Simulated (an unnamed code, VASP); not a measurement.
One calculation of SiC4, two programs

```
CELL_PARAMETERS angstrom
2.41534 -3.58497 -0.01982
2.41534 3.58497 -0.01982
-1.58332 0.00000 3.83658
ATOMIC_POSITIONS crystal
Si 0.50000 0.50000 0.00000
C 0.15284 0.15284 0.55166
C 0.84716 0.84716 0.44834
C 0.65048 0.65048 0.62528
C 0.34952 0.34952 0.37472
```

Alike in both runs: functional PBE; k mesh 10 × 10 × 10; occupations gaussian, width 0.1 eV; no spin polarisation.

The unnamed code relaxed the structure, and its values are those at the end. VASP's run is a single point on that final structure, the one shown.

|  | VASP | unnamed code |
| --- | --- | --- |
| version | VASP 6.6.1 | unnamed code |
| potentials or method | VASP PAW PBE potentials, release 64 (Si, C), cutoff 520 eV | scalar-relativistic, plane waves, PAW |
| valence electrons in the cell | 20 | 20 |

VASP gave:

| Property | Result |
| --- | --- |
| gap on the k mesh at the Fermi level (eV) | none |
| pressure (GPa) | 0.2 |
| rms of the force components (eV/Å) | 0.023 |

Q: Which values does the unnamed code return?

A: gap on the k mesh at the Fermi level (eV): none; pressure (GPa): 0.0; rms of the force components (eV/Å): 0.001.

A gap of «none» marks a metal or a gap that the smearing closes.

How long it took:

|  | unnamed code | VASP |
| --- | --- | --- |
| wall time | 44 s | not given |
| run on | 1 thread | 1 core |
| processor | Arm Neoverse V1 | AMD EPYC 7R43 (Zen 3) |
| launch command | `dft run input.yaml --threads 1 --pin off --max-ram 2560MiB --backend cpu --events-out ev --progress --plain --runs-dir out` | `mpirun -np 1 vasp_std > vasp.out` |

Each time is that of a single run on a shared host, so it is rough. The unnamed code's time covers its whole relaxation, of 2 steps. The unnamed code was a development build.
